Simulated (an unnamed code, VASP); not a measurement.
## Re: VASP beside the unnamed code

```
Re
1.0
     2.76080    0.00000    0.00000
    -1.38040    2.39092    0.00000
     0.00000    0.00000    4.45820
Re
2
Cartesian
  0.0000 1.5939 1.1145
  1.3804 0.7970 3.3436
```

Alike in both runs: task relaxation of cell and atoms; functional PBE; k mesh 21 × 21 × 12; occupations fermi-dirac, width 0.05 eV; no spin polarisation.

|  | VASP | unnamed code |
| --- | --- | --- |
| version | VASP 6.6.1 | unnamed code |
| potentials or method | VASP PAW PBE potentials, release 64 (Re) | PAW with the unnamed code's default frozen-core files, scalar-relativistic |
| plane-wave cutoff (eV) | 600 | 420 |
| valence electrons in the cell | 14 | 30 |

VASP gave:

```
relaxed volume (Å³/atom)                                                      : 14.93
relaxed length of the cell vector where the two differ most in proportion (Å) : 4.479
```

Question: Estimate the unnamed code's values.

Answer: Relaxed volume (Å³/atom): 14.95; relaxed length of the cell vector where the two differ most in proportion (Å): 4.482.

VASP's potentials hold 14 valence electrons a cell and the unnamed code's 30, so a difference there can come from the potentials and not from the codes.

Spin-orbit coupling is off throughout.

Cost of the runs:

- unnamed code: 30 s of wall time on 1 thread of an Arm Neoverse V2, started by `dft run input.yaml --threads 1 --pin off --max-ram 3072MiB --backend cpu --events-out ev --progress --plain --runs-dir out`.

Each time is that of a single run on a host shared with other jobs, which can slow it. The unnamed code's time covers its whole relaxation, of 5 steps. The unnamed code was a development build.
